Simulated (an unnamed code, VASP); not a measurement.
## One calculation of Cu12CO, two programs

File INCAR:

```
PREC = Accurate
ENCUT = 520
EDIFF = 1E-6
ISMEAR = 0
SIGMA = 0.1
LREAL = False
LASPH = True
NELM = 60
ALGO = Fast
ISIF = 2
LWAVE = False
LCHARG = True
LDIPOL = True
IDIPOL = 3
DIPOL = 0.5 0.5 0.300
GGA = PE
IVDW = 12
LELF = True
LVHAR = True
LVACPOTAV = True
NBANDS = 84
```

The input KPOINTS:

```
Automatic mesh
0
Gamma
  6 6 1
```

The input POSCAR:

```
Cu12CO
1.0
    5.0393684011      0.0000000000      0.0000000000
   -2.5196842005      4.3642210544      0.0000000000
    0.0000000000      0.0000000000     22.8721943999
Cu O C
12 1 1
Direct
    0.3333333333      0.1666666667      0.1748848375
    0.3333333333      0.6666666667      0.1748848375
    0.8333333333      0.1666666667      0.1748848375
    0.8333333333      0.6666666667      0.1748848375
    0.1666666667      0.3333333333      0.2649977796
    0.1666666667      0.8333333333      0.2649977796
    0.6666666667      0.3333333333      0.2649977796
    0.6666666667      0.8333333333      0.2649977796
    0.0000000000      0.0000000000      0.3551121619
    0.0000000000      0.5000000000      0.3551121619
    0.5000000000      0.0000000000      0.3551121619
    0.5000000000      0.5000000000      0.3551121619
    0.2500000000      0.1666666667      0.4862757900
    0.2500000000      0.1666666667      0.5365551807
```

Input for the unnamed code:

```yaml
crystal:
  lattice:
    - [5.0393684011, 0.0, 0.0]
    - [-2.5196842005, 4.3642210544, 0.0]
    - [0.0, 0.0, 22.8721943999]
  atoms:
    - { symbol: Cu, position: [0.3333333333, 0.1666666667, 0.1748848375] }
    - { symbol: Cu, position: [0.3333333333, 0.6666666667, 0.1748848375] }
    - { symbol: Cu, position: [0.8333333333, 0.1666666667, 0.1748848375] }
    - { symbol: Cu, position: [0.8333333333, 0.6666666667, 0.1748848375] }
    - { symbol: Cu, position: [0.1666666667, 0.3333333333, 0.2649977796] }
    - { symbol: Cu, position: [0.1666666667, 0.8333333333, 0.2649977796] }
    - { symbol: Cu, position: [0.6666666667, 0.3333333333, 0.2649977796] }
    - { symbol: Cu, position: [0.6666666667, 0.8333333333, 0.2649977796] }
    - { symbol: Cu, position: [0.0, 0.0, 0.3551121619] }
    - { symbol: Cu, position: [0.0, 0.5, 0.3551121619] }
    - { symbol: Cu, position: [0.5, 0.0, 0.3551121619] }
    - { symbol: Cu, position: [0.5, 0.5, 0.3551121619] }
    - { symbol: O, position: [0.25, 0.1666666667, 0.48627579] }
    - { symbol: C, position: [0.25, 0.1666666667, 0.5365551807] }
basis:
  ecutwfc: 420
kpoints:
  mp_grid: { grid: [6, 6, 1] }
hamiltonian:
  xc: pbe
  dispersion: d3bj
scf:
  occupations: { method: gaussian, width: 0.1 }
output:
  forces: true
  eigenvalues: true
efield:
  axis: 3
  dipole_correction: true
  ramp_width: 0.04
```

Alike in both runs: task single point; functional PBE; dispersion D3(BJ); k mesh 6 × 6 × 1; occupations gaussian, width 0.1 eV; no spin polarisation.

|  | VASP | unnamed code |
| --- | --- | --- |
| version | VASP 6.6.1 | unnamed code |
| potentials or method | VASP PAW PBE potentials, release 64 (Cu, O, C) | scalar-relativistic, plane waves, PAW |
| plane-wave cutoff (eV) | 520 | 420 |
| valence electrons in the cell | 142 | 238 |

The unnamed code gave:

| Item | Value |
| --- | --- |
| gap on the k mesh at the Fermi level (eV) | none |
| rms of the force components (eV/Å) | 0.342 |
| work function, face that differs most (eV) | 4.80 |

Task: Estimate VASP's values.

Result: gap on the k mesh at the Fermi level (eV): none; rms of the force components (eV/Å): 0.159; work function, face that differs most (eV): 4.75.

Atom by atom the forces differ by 0.185 eV/Å (rms over components). A gap of «none» marks a metal or a gap that the smearing closes. One of these differences is far larger than is usual between the two programs; its cause wasn't traced. VASP's potentials hold 142 valence electrons a cell and the unnamed code's 238, so a difference there can come from the potentials and not from the codes.

Noted on VASP's run: the standard files for N, O and F lose accuracy on very short bonds.

Run times:

- unnamed code: 33 s of wall time on 4 threads of an Intel Xeon Platinum 8488C (Sapphire Rapids), started by `dft run input.yaml --threads 4 --pin off --max-ram 12288MiB --backend cpu --events-out ev --progress --plain --runs-dir out`.

Each run was timed once on a host shared with other jobs, which can slow it. A time includes anything else that the run computed. The unnamed code was a development build.
